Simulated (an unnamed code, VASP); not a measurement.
AlB5P6: VASP beside the unnamed code

File INCAR:

```
  ALGO = Normal
  EDIFF = 1E-6
  ENCUT = 500
  GGA = PE
  GGA_COMPAT = False
  ISIF = 2
  ISMEAR = 0
  LASPH = True
  LCHARG = False
  LREAL = False
  LWAVE = False
  NBANDS = 36
  NELM = 120
  PREC = Accurate
  SIGMA = 0.1
```

KPOINTS

```
k-points
0
Gamma
  12 12 4
```

The input POSCAR:

```
AlB5P6
1.0
    3.2934310923      0.0000000000      0.0000000000
   -1.6467155461      2.8521949915      0.0000000000
    0.0000000000      0.0000000000     16.6337062628
Al B P
1 5 6
Direct
    0.0000000000      0.0000000000      0.4962088389
    0.0000000000      0.0000000000      0.9993455151
    0.3333333333      0.6666666667      0.8421250044
    0.6666666667      0.3333333333      0.6854792107
    0.3333333333      0.6666666667      0.3137702217
    0.6666666667      0.3333333333      0.1564917907
    0.0000000000      0.0000000000      0.8807610738
    0.3333333333      0.6666666667      0.7234830616
    0.6666666667      0.3333333333      0.5668876653
    0.0000000000      0.0000000000      0.3525380291
    0.3333333333      0.6666666667      0.1950002985
    0.6666666667      0.3333333333      0.0379092902
```

Input for the unnamed code:

```yaml
crystal:
  lattice:
    - [3.2934310923, 0.0, 0.0]
    - [-1.6467155461, 2.8521949915, 0.0]
    - [0.0, 0.0, 16.6337062628]
  atoms:
    - { symbol: Al, position: [0.0, 0.0, 0.4962088389] }
    - { symbol: B, position: [0.0, 0.0, 0.9993455151] }
    - { symbol: B, position: [0.3333333333, 0.6666666667, 0.8421250044] }
    - { symbol: B, position: [0.6666666667, 0.3333333333, 0.6854792107] }
    - { symbol: B, position: [0.3333333333, 0.6666666667, 0.3137702217] }
    - { symbol: B, position: [0.6666666667, 0.3333333333, 0.1564917907] }
    - { symbol: P, position: [0.0, 0.0, 0.8807610738] }
    - { symbol: P, position: [0.3333333333, 0.6666666667, 0.7234830616] }
    - { symbol: P, position: [0.6666666667, 0.3333333333, 0.5668876653] }
    - { symbol: P, position: [0.0, 0.0, 0.3525380291] }
    - { symbol: P, position: [0.3333333333, 0.6666666667, 0.1950002985] }
    - { symbol: P, position: [0.6666666667, 0.3333333333, 0.0379092902] }
basis:
  ecutwfc: 420
kpoints:
  mp_grid: { grid: [12, 12, 4] }
  band_path:
    path:
      - [[0.0, 0.0, 0.0], [0.5, 0.0, 0.0], [0.33333333, 0.33333333, 0.0], [0.0, 0.0, 0.0], [0.0, 0.0, 0.5], [0.5, 0.0, 0.5], [0.33333333, 0.33333333, 0.5], [0.0, 0.0, 0.5]]
      - [[0.5, 0.0, 0.5], [0.5, 0.0, 0.0]]
      - [[0.33333333, 0.33333333, 0.5], [0.33333333, 0.33333333, 0.0]]
    npoints: 10
hamiltonian:
  xc: pbe
scf:
  occupations: { method: gaussian, width: 0.1 }
  n_extra_bands: 30
output:
  forces: true
  stress: true
  eigenvalues: true
  populations: true
  dos: { projected: true, de: 0.02, nscf_kmesh: { grid: [15, 15, 5] } }
  bader: false
  write_density: true
  write_potential: true
  elf: true
  volumetric_format: npy
```

Alike in both runs: task single point; functional PBE; k mesh 12 × 12 × 4; occupations gaussian, width 0.1 eV; no spin polarisation.

|  | VASP | unnamed code |
| --- | --- | --- |
| version | VASP 6.6.1 | unnamed code |
| potentials or method | VASP PAW PBE potentials, release 64 (Al, B, P) | scalar-relativistic, plane waves, PAW |
| plane-wave cutoff (eV) | 500 | 420 |
| valence electrons in the cell | 48 | 48 |

```csv
,VASP,unnamed code,unnamed code less VASP
gap on the k mesh at the Fermi level (eV),none,none,-
pressure (GPa),-0.2,0.0,+0.18
rms of the force components (eV/Å),0.003,0.002,-0.0015
```

Atom by atom the forces differ by 0.002 eV/Å (rms over components). A gap of «none» marks a metal or a gap that the smearing closes.

How long it took:

|  | VASP | unnamed code |
| --- | --- | --- |
| wall time | not given | 223 s |
| run on | 1 core | 1 thread |
| processor | Intel Xeon 8259CL | Arm Neoverse V2 |
| launch command | `mpirun -np 1 vasp_std > vasp.out` | `dft run input.yaml --threads 1 --pin off --max-ram 2560MiB --backend cpu --events-out ev --progress --plain --runs-dir out` |

Each time is that of a single run on a host shared with other jobs, which can slow it. A run may also have computed things that aren't shown. The unnamed code was a development build. These times show the scale of the cost.
